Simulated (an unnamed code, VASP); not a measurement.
GaNi: VASP beside the unnamed code

```
Ga Ni
1.0
     2.88600    0.00000    0.00000
     0.00000    2.88600    0.00000
     0.00000    0.00000    2.88600
Ga Ni
1 1
Cartesian
  0.0066 0.0584 2.8855
  1.5135 1.4658 1.4448
```

Alike in both runs: task single point; functional LDA; k mesh 7 × 7 × 7; occupations fermi-dirac, width 0.1 eV; collinear spin.

```csv
,VASP,unnamed code
version,VASP 6.6.1,unnamed code
potentials or method,"VASP PAW LDA potentials, release 64 (Ga_d, Ni), cutoff 520 eV","plane waves, PAW"
valence electrons in the cell,23,31
```

VASP gave:

```
pressure (GPa)                                                : -7.2
traceless stress, the component that is largest in VASP (GPa) : -0.36
rms of the force components (eV/Å)                            : 0.188
net moment per atom (μB)                                      : 0.00
```

Q: Which values does the unnamed code return?

A: Pressure (GPa): -7.7; traceless stress, the component that is largest in VASP (GPa): -0.36; rms of the force components (eV/Å): 0.183; net moment per atom (μB): 0.00.

LDA's correlation is that of Perdew and Zunger in VASP and of Perdew and Wang (1992) in the unnamed code. Atom by atom the forces differ by 0.004 eV/Å (rms over components). VASP's potentials hold 23 valence electrons a cell and the unnamed code's 31, so a difference there can come from the potentials and not from the codes. The unnamed code's warnings: seeded moment not kept, stress scf threshold loose.

Cost of the runs:

|  | VASP | unnamed code |
| --- | --- | --- |
| wall time | not given | 37 s |
| run on | 1 core | 1 thread |
| processor | virtual AMD Turin | Arm Neoverse V1 |
| launch command | `mpirun -np 1 vasp_std > vasp.out` | not recorded |

Each time is that of a single run on a host shared with other jobs, which can slow it. A run may also have computed things that aren't shown. The unnamed code was a development build. These times show the scale of the cost.
